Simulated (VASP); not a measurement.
A run of VASP 6.6.1:

File INCAR:

```
SYSTEM = Ir2Ru
ALGO = Normal
EDIFF = 1E-7
EDIFFG = -0.01
ENCUT = 500
GGA = PE
GGA_COMPAT = .FALSE.
IBRION = 2
ISIF = 3
ISMEAR = 0
LASPH = .TRUE.
LCHARG = .FALSE.
LREAL = .FALSE.
LWAVE = .FALSE.
NELM = 120
NELMIN = 4
NSW = 100
PREC = Accurate
SIGMA = 0.1
```

File KPOINTS:

```
k-points
0
G
  18 18 8
  0 0 0
```

File POSCAR:

```
Ir2Ru
1.0
    2.7376157822      0.0000000000      0.0000000000
   -1.3688078911      2.3708448132      0.0000000000
    0.0000000000      0.0000000000      6.6181558313
Ru Ir
1 2
Direct
    0.0000000000      0.0000000000      0.0000000000
    0.3333333333      0.6666666667      0.6720359900
    0.6666666667      0.3333333333      0.3279640100
```

Potentials or basis: VASP PAW PBE potentials, release 64 (Ru_pv, Ir).

Launch:

```bash
$ cat potpaw_PBE.64/Ru_pv/POTCAR potpaw_PBE.64/Ir/POTCAR > POTCAR
$ mpirun -np 1 vasp_std > vasp.out
```

Hardware: 1 thread of Oxide Virtual Turin-like Processor (shared host).

Task: How long does it take, and how much memory?

Result: It took 11 min on 1 thread of Oxide Virtual Turin-like Processor, with other jobs on the host, peak memory 0.3 GiB. Counts: scf iterations 66, k points 266, ion steps 7.
